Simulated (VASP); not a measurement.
Set up this calculation in VASP 6.6.1, as the native input.

```
Task                   : relaxation of cell and atoms
Functional             : PBE
Potentials or basis    : VASP PAW PBE potentials, release 64 (Ge_d, W_sv)
Cutoff                 : 600 eV
k mesh                 : 10 × 10 × 10
Occupations            : gaussian, width 0.1 eV
Spin                   : no spin polarisation
Dipole correction      : no
Further INCAR settings : ALGO = Fast; EDIFF = 1e-06; IBRION = 2; EDIFFG = -0.01; NSW = 100; ISIF = 3
```

The structure of Ge4W lies in POSCAR:

```
Ge4W
1.0
   -2.9617490394      2.9617490394      2.9617490394
    2.9617490394     -2.9617490394      2.9617490394
    2.9617490394      2.9617490394     -2.9617490394
Ge W
4 1
Direct
    0.0000000000      0.0000000000      0.5000000000
    0.0000000000      0.5000000000      0.0000000000
    0.5000000000      0.0000000000      0.0000000000
    0.5000000000      0.5000000000      0.5000000000
    0.0000000000      0.0000000000      0.0000000000
```

The cell was generated, and may not be a known phase.

These files were run (other wordings do the same):

INCAR

```
  PREC = Accurate
  ENCUT = 600
  EDIFF = 1E-6
  ISMEAR = 0
  SIGMA = 0.1
  LREAL = False
  LASPH = True
  NELM = 60
  ALGO = Fast
  ISIF = 3
  LWAVE = False
  LCHARG = False
  GGA = PE
  IBRION = 2
  NSW = 100
  EDIFFG = -0.01
```

KPOINTS

```
regular mesh
0
Gamma
  10 10 10
```

Potentials or basis: VASP PAW PBE potentials, release 64 (Ge_d, W_sv).

The run is started by

```console
$ cat potpaw_PBE.64/Ge_d/POTCAR potpaw_PBE.64/W_sv/POTCAR > POTCAR
$ mpirun -np 1 vasp_std > vasp.out
```

Results of the run:

```yaml
Relaxed_volume: 20.77 Å³/atom
Relaxed_cell: a = 5.129 Å, b = 5.129 Å, c = 5.129 Å, α = 109.47°, β = 109.47°, γ = 109.47°
Space_group_after_relaxing_to_0.1_Å: Im-3m (No. 229)
Ionic_steps: 3
Pressure_after_relaxing: 0.0 GPa
Band_gap_on_the_k_mesh: zero (bands 35 and 36 overlap by 2.62 eV)
```

Caveat: spin-orbit coupling is left out, which moves the levels of the heavy elements.

It took 9.9 min on 1 thread of Oxide Virtual Turin-like Processor, with other jobs on the host, peak memory 0.38 GiB.
